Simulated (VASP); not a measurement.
# NaLaMnMoO6 (F-43m) in VASP: a series of runs

The runs below take NaLaMnMoO6 through single point, relaxation of cell and atoms, with r2SCAN+D4, r2SCAN.

Program: VASP 6.6.1. These are calculated values, not measurements. Logs are shortened: lines on timing, memory, paths and dates and some standing lists are left out, and cuts for length are marked.

### Step 1. The cell of the first run

The structure is cubic, space group F-43m (No. 216). The conventional cell has a = 7.673 Å, b = 7.673 Å, c = 7.673 Å, α = 90.00°, β = 90.00°, γ = 90.00°. Na (site symmetry -43m) has 12 O at 2.71 Å and 4 Mn at 3.32 Å and 4 Mo at 3.32 Å within 3.6 Å. La (site symmetry -43m) has 12 O at 2.71 Å and 4 Mn at 3.32 Å and 4 Mo at 3.32 Å within 3.6 Å. Within 2.5 Å of Mn (site symmetry -43m) lie 6 O at 1.88 Å. Mo (site symmetry -43m) has 6 O at 1.96 Å within 2.6 Å. Within 2.5 Å of O (site symmetry 2mm) lie 1 Mn at 1.88 Å and 1 Mo at 1.96 Å.

### Step 2. Single point, r2SCAN+D4, collinear spin, ferromagnetic start

The input, POSCAR:

```
NaLaMnMoO6
1.0
    0.0000000000      3.8366885637      3.8366885637
    3.8366885637      0.0000000000      3.8366885637
    3.8366885637      3.8366885637      0.0000000000
Na La Mn Mo O
1 1 1 1 6
Direct
    0.2500000000      0.2500000000      0.2500000000
    0.7500000000      0.7500000000      0.7500000000
    0.5000000000      0.5000000000      0.5000000000
    0.0000000000      0.0000000000      0.0000000000
    0.7451122384      0.2548877616      0.2548877616
    0.2548877616      0.2548877616      0.7451122384
    0.2548877616      0.7451122384      0.2548877616
    0.7451122384      0.2548877616      0.7451122384
    0.7451122384      0.7451122384      0.2548877616
    0.2548877616      0.7451122384      0.7451122384
```

The input, INCAR.step1:

```
PREC = Accurate
ENCUT = 520
ISMEAR = -1
SIGMA = 0.05
LREAL = F
LASPH = T
NELM = 150
ISPIN = 2
MAGMOM = 0 0 4 1 0 0 0 0 0 0
LMAXMIX = 6
NBANDS = 56
GGA = PE
ALGO = Normal
EDIFF = 1E-4
LWAVE = T
LCHARG = F
```

The input, INCAR.step2:

```
PREC = Accurate
ENCUT = 520
EDIFF = 1E-6
ISMEAR = -1
SIGMA = 0.05
LREAL = F
LASPH = T
NELM = 150
ALGO = Normal
ISIF = 2
LWAVE = F
LCHARG = T
ISPIN = 2
MAGMOM = 0 0 4 1 0 0 0 0 0 0
LORBIT = 11
LMAXMIX = 6
METAGGA = R2SCAN
LMIXTAU = T
IVDW = 13
VDW_S6 = 1.0
VDW_S8 = 0.6018749
VDW_A1 = 0.51559235
VDW_A2 = 5.77342911
LELF = T
LVHAR = T
NBANDS = 56
ISTART = 1
```

The input, KPOINTS:

```
regular mesh
0
Gamma
  5 5 5
```

Potentials or basis: VASP PAW PBE potentials, release 64 (Na_pv, La, Mn_pv, Mo_sv, O).

Run with:

```
$ cat potpaw_PBE.64/Na_pv/POTCAR potpaw_PBE.64/La/POTCAR potpaw_PBE.64/Mn_pv/POTCAR potpaw_PBE.64/Mo_sv/POTCAR potpaw_PBE.64/O/POTCAR > POTCAR
$ cp INCAR.step1 INCAR
$ mpirun -np 1 vasp_std > vasp.out
$ cp INCAR.step2 INCAR
$ mpirun -np 1 vasp_std > vasp.out
```

OUTCAR:

```text
PREC = Accurate
   ENCUT = 520
   EDIFF = 1E-6
   ISMEAR = -1
   LREAL = F
   LASPH = T
   NELM = 150
   ISIF = 2
   ISPIN = 2
   LORBIT = 11
   METAGGA = R2SCAN
   IVDW = 13
   ISTART = 1

 ion  position               nearest neighbor table
   1  0.250  0.250  0.250-
   2  0.750  0.750  0.750-   6 2.71   7 2.71  10 2.71   5 2.71   6 2.71   8 2.71   5 2.71   7 2.71
                             9 2.71   8 2.71   9 2.71  10 2.71   3 3.32   3 3.32   3 3.32   4 3.32
   3  0.500  0.500  0.500-   5 1.88   6 1.88   7 1.88   8 1.88   9 1.88  10 1.88   2 3.32   2 3.32
                             2 3.32   2 3.32
   4  0.000  0.000  0.000-   5 1.96   6 1.96   7 1.96   8 1.96   9 1.96  10 1.96   2 3.32   2 3.32
                             2 3.32   2 3.32
   5  0.745  0.255  0.255-   3 1.88   4 1.96   2 2.71   2 2.71
   6  0.255  0.255  0.745-   3 1.88   4 1.96   2 2.71   2 2.71
   7  0.255  0.745  0.255-   3 1.88   4 1.96   2 2.71   2 2.71
   8  0.745  0.255  0.745-   3 1.88   4 1.96   2 2.71   2 2.71
   9  0.745  0.745  0.255-   3 1.88   4 1.96   2 2.71   2 2.71
  10  0.255  0.745  0.745-   3 1.88   4 1.96   2 2.71   2 2.71

  LATTYP: Found a face centered cubic cell.
 ALAT       =     7.6733771274

  Lattice vectors:

 A1 = (   0.0000000000,   3.8366885637,   3.8366885637)
 A2 = (   3.8366885637,   0.0000000000,   3.8366885637)
 A3 = (   3.8366885637,   3.8366885637,   0.0000000000)

Analysis of symmetry for initial positions (statically):
=====================================================================
 Subroutine PRICEL returns:
 Original cell was already a primitive cell.

 Routine SETGRP: Setting up the symmetry group for a
 face centered cubic supercell.

 Subroutine GETGRP returns: Found 24 space group operations
 (whereof 24 operations were pure point group operations)
 out of a pool of 48 trial point group operations.

The static configuration has the point symmetry T_d .

Analysis of symmetry for dynamics (positions and initial velocities):
=====================================================================
 Subroutine PRICEL returns:
 Original cell was already a primitive cell.

 Routine SETGRP: Setting up the symmetry group for a
 face centered cubic supercell.

 Subroutine GETGRP returns: Found 24 space group operations
 (whereof 24 operations were pure point group operations)
[... 166 lines left out ...]
 val. band max:        8.1249873452   @ k =  -0.4000   0.2000   0.0000
 cond. band min:       8.1622975708   @ k =   0.4000   0.2000   0.0000
 fundamental gap:      0.0373102256
 Fermi energy:         8.1479996775

 spin component 1

 k-point     1 :       0.0000    0.0000    0.0000
  band No.  band energies     occupation
      1     -57.2875      1.00000
      2     -41.9450      1.00000
      3     -41.9449      1.00000
      4     -41.9448      1.00000
      5     -30.8077      1.00000
      6     -30.8077      1.00000
[... 539 lines left out ...]
     51      10.4264      0.00000
     52      10.4765      0.00000
 Fermi energy:         8.1479996775

 spin component 2

 k-point     1 :       0.0000    0.0000    0.0000
  band No.  band energies     occupation
      1     -56.2922      1.00000
      2     -45.2423      1.00000
      3     -45.2422      1.00000
      4     -45.2415      1.00000
      5     -29.7160      1.00000
      6     -29.7160      1.00000
[... 539 lines left out ...]
     51      10.4906      0.00000
     52      10.5434      0.00000
 [bands above 52 left out]

------------------------ aborting loop because EDIFF is reached ----------------------------------------

  DFT-D4 for vdW energy calculation

  Edisp (eV):   -0.85056

  FORCE on cell =-STRESS in cart. coord.  units (eV):
  Direction    XX          YY          ZZ          XY          YZ          ZX
  --------------------------------------------------------------------------------------
  -------------------------------------------------------------------------------------
  Total       0.25059     0.25059     0.25059    -0.00000     0.00000     0.00000
  in kB       3.55448     3.55448     3.55448    -0.00000     0.00000     0.00000
  external pressure =        3.55 kB  Pullay stress =        0.00 kB

 VOLUME and BASIS-vectors are now :
 -----------------------------------------------------------------------------
  energy-cutoff  :      520.00
  volume of cell :      112.95
      direct lattice vectors                 reciprocal lattice vectors
     0.000000000  3.836688564  3.836688564    -0.130320716  0.130320716  0.130320716
     3.836688564  0.000000000  3.836688564     0.130320716 -0.130320716  0.130320716
     3.836688564  3.836688564  0.000000000     0.130320716  0.130320716 -0.130320716

 POSITION                                       TOTAL-FORCE (eV/Angst)
 -----------------------------------------------------------------------------------
      1.91834      1.91834      1.91834         0.000000     -0.000000     -0.000000
      5.75503      5.75503      5.75503         0.000000     -0.000000     -0.000000
      3.83669      3.83669      3.83669         0.000000     -0.000000     -0.000000
      0.00000      0.00000      0.00000         0.000000     -0.000000     -0.000000
      1.95585      3.83669      3.83669        -0.013261      0.000000      0.000000
      3.83669      3.83669      1.95585         0.000000      0.000000     -0.013261
      3.83669      1.95585      3.83669         0.000000     -0.013261      0.000000
      3.83669      5.71753      3.83669         0.000000      0.013261      0.000000
      3.83669      3.83669      5.71753         0.000000      0.000000      0.013261
      5.71753      3.83669      3.83669         0.013261      0.000000      0.000000
 -----------------------------------------------------------------------------------
    total drift:                               -0.000003     -0.000003     -0.000002

  FREE ENERGIE OF THE ION-ELECTRON SYSTEM (eV)
  ---------------------------------------------------
  free  energy   TOTEN  =      -136.0226306967 eV

  energy  without entropy=     -135.9939999966  energy(sigma->0) =     -136.00831535

 total charge

# of ion       s       p       d       f       tot
--------------------------------------------------
    1        0.029   5.976   0.000   0.000   6.006
    2        1.975   5.728   0.466   0.197   8.366
    3        0.367   6.459   4.970   0.000  11.796
    4        2.326   6.314   3.711   0.000  12.350
    5        1.568   3.518   0.000   0.000   5.086
    6        1.568   3.518   0.000   0.000   5.086
    7        1.568   3.518   0.000   0.000   5.086
    8        1.568   3.518   0.000   0.000   5.086
    9        1.568   3.518   0.000   0.000   5.086
   10        1.568   3.518   0.000   0.000   5.086
--------------------------------------------------
tot         14.108  45.584   9.148   0.197  69.038

 magnetization (x)

# of ion       s       p       d       f       tot
--------------------------------------------------
    1       -0.000  -0.000   0.000   0.000  -0.001
    2       -0.000  -0.001   0.014   0.023   0.036
    3       -0.007  -0.018  -2.329   0.000  -2.354
    4        0.015   0.016   1.071   0.000   1.102
    5       -0.000  -0.008   0.000   0.000  -0.008
    6       -0.000  -0.008   0.000   0.000  -0.008
    7       -0.000  -0.008   0.000   0.000  -0.008
    8       -0.000  -0.008   0.000   0.000  -0.008
    9       -0.000  -0.008   0.000   0.000  -0.008
   10       -0.000  -0.008   0.000   0.000  -0.008
--------------------------------------------------
tot          0.006  -0.053  -1.243   0.023  -1.268
```

Wall time 20 min (1 thread of Intel Xeon 8481C, shared host); peak memory 0.41 GiB.

Results:

```yaml
Free_energy: -136.0226 eV
Pressure: 0.4 GPa
Largest_force: 0.013 eV/Å
Net_moment: -1.22 μB per cell
Site_moments: Na -0.00; La +0.04; Mn -2.35; Mo +1.10; O -0.01 μB
Valence_electrons_inside_the_program's_atomic_spheres: Na 6.01; La 8.37; Mn 11.80; Mo 12.35; O 5.09
Dispersion_energy_per_atom: -0.085 eV
```

Forces on the atoms (eV/Å):
```
Na   0.000  0.000  0.000
La   0.000  0.000  0.000
Mn   0.000  0.000  0.000
Mo   0.000  0.000  0.000
O   -0.013  0.000  0.000
O    0.000  0.000 -0.013
O    0.000 -0.013  0.000
O    0.000  0.013  0.000
O    0.000  0.000  0.013
O    0.013  0.000  0.000
```

Levels at points of the mesh, in eV from the Fermi level:
Spin up:
| k point | band 38 | band 39 | band 40 | band 41 | band 42 | band 43 |
| --- | --- | --- | --- | --- | --- | --- |
| (0.00, 0.00, 0.00) | -2.75 | -1.63 | -1.63 | -1.63 | 0.94 | 0.94 |
Spin down:
| k point | band 37 | band 38 | band 39 | band 40 | band 41 | band 42 | band 43 | band 44 | band 45 | band 46 |
| --- | --- | --- | --- | --- | --- | --- | --- | --- | --- | --- |
| (0.00, 0.00, 0.00) | -3.37 | -3.37 | -2.83 | -2.83 | -2.83 | -0.22 | -0.22 | 1.12 | 1.12 | 1.12 |

Caveat: the PAW data sets were made with another functional, which shifts forces and pressure a little; spin-orbit coupling is left out, which moves the levels of the heavy elements; a cell with one magnetic atom can't hold antiferromagnetic order, which such compounds often take; semilocal functionals often make such compounds metallic where correlation or magnetic order opens a gap, which also shifts bond lengths. With open d or f shells a metallic result of r2SCAN can be an artefact of self-interaction; +U or a hybrid may open a gap.

(Part 1 of 2 ends here.)
